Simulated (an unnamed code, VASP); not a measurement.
# Two plane-wave programs on As

POSCAR

```
As
1.0
    4.8073445447      0.0000000000      0.0000000000
    0.0000000000      3.7792551810      0.0000000000
    0.0000000000      0.0000000000     28.2703730404
As
4
Direct
    0.0782060476      0.0000000000      0.3775280746
    0.4217939524      0.5000000000      0.3775280746
    0.5782060476      0.5000000000      0.2945536122
    0.9217939524      0.0000000000      0.2945536122
```

Contents of INCAR.step1:

```
PREC = Accurate
ENCUT = 400
EDIFF = 1E-5
ISMEAR = 0
SIGMA = 0.01
LREAL = False
LASPH = True
NELM = 120
ALGO = Normal
ISIF = 2
LWAVE = True
LCHARG = False
LDIPOL = True
IDIPOL = 3
DIPOL = 0.5 0.5 0.336
GGA = PE
NBANDS = 18
GGA_COMPAT = False
NELMDL = -8
```

Contents of INCAR.step2:

```
PREC = Accurate
ENCUT = 400
EDIFF = 1E-6
ISMEAR = 0
SIGMA = 0.01
LREAL = False
LASPH = True
NELM = 120
ALGO = Normal
ISIF = 2
LWAVE = False
LCHARG = False
LDIPOL = True
IDIPOL = 3
DIPOL = 0.5 0.5 0.336
GGA = PE
LHFCALC = True
HFSCREEN = 0.2079
PRECFOCK = Normal
ISTART = 1
NBANDS = 18
GGA_COMPAT = False
```

File KPOINTS:

```
Automatic mesh
0
Gamma
  4 6 1
```

Input for the unnamed code:

```yaml
crystal:
  lattice:
    - [4.8073445447, 0.0, 0.0]
    - [0.0, 3.779255181, 0.0]
    - [0.0, 0.0, 28.2703730404]
  atoms:
    - { symbol: As, position: [0.0782060476, 0.0, 0.3775280746] }
    - { symbol: As, position: [0.4217939524, 0.5, 0.3775280746] }
    - { symbol: As, position: [0.5782060476, 0.5, 0.2945536122] }
    - { symbol: As, position: [0.9217939524, 0.0, 0.2945536122] }
  periodic: [true, true, false]
kpoints:
  mp_grid: { grid: [4, 6, 1] }
  band_path:
    path:
      - [0.0, 0.0, 0.0]
      - [0.5, 0.0, 0.0]
      - [0.5, 0.5, 0.0]
      - [0.0, 0.5, 0.0]
      - [0.34375, 0.0, 0.0]
      - [0.352865, 0.0, 0.0]
    npoints: 1
hamiltonian:
  xc: hse06
scf:
  occupations: { method: fixed }
  n_extra_bands: 5
output:
  forces: true
  stress: true
  eigenvalues: true
```

Change from the starting cell: uniaxial_y strain +4.0%.

Alike in both runs: task single point; functional HSE06; k mesh 4 × 6 × 1; no spin polarisation.

```csv
,VASP,unnamed code
version,VASP 6.6.1,unnamed code
potentials or method,"VASP PAW PBE potentials, release 64 (As)","plane waves, PAW"
plane-wave cutoff (eV),400,420
occupations,"gaussian, width 0.01 eV",fixed
valence electrons in the cell,20,60
```

```tsv
	VASP	unnamed code	unnamed code less VASP
gap on the k mesh at the Fermi level (eV)	1.79	1.79	-0.001
rms of the force components (eV/Å)	0.042	0.033	-0.0093
```

Atom by atom the forces differ by 0.011 eV/Å (rms over components). VASP's potentials hold 20 valence electrons a cell and the unnamed code's 60, so a difference there can come from the potentials and not from the codes. The unnamed code's warnings: stress exchange threshold loose, stress scf threshold loose.

Run times:

|  | unnamed code | VASP |
| --- | --- | --- |
| wall time | 55 s | not given |
| run on | 2 threads | 1 core |
| processor | AMD EPYC 7R13 (Zen 3) | Intel Xeon 8259CL |
| GPUs | 1 NVIDIA H100 GPU | none |
| launch command | not recorded | `mpirun -np 1 vasp_std > vasp.out` |

Each time is that of a single run on a shared host, so it is rough. A time includes anything else that the run computed. The unnamed code was a development build. These times show the scale of the cost.
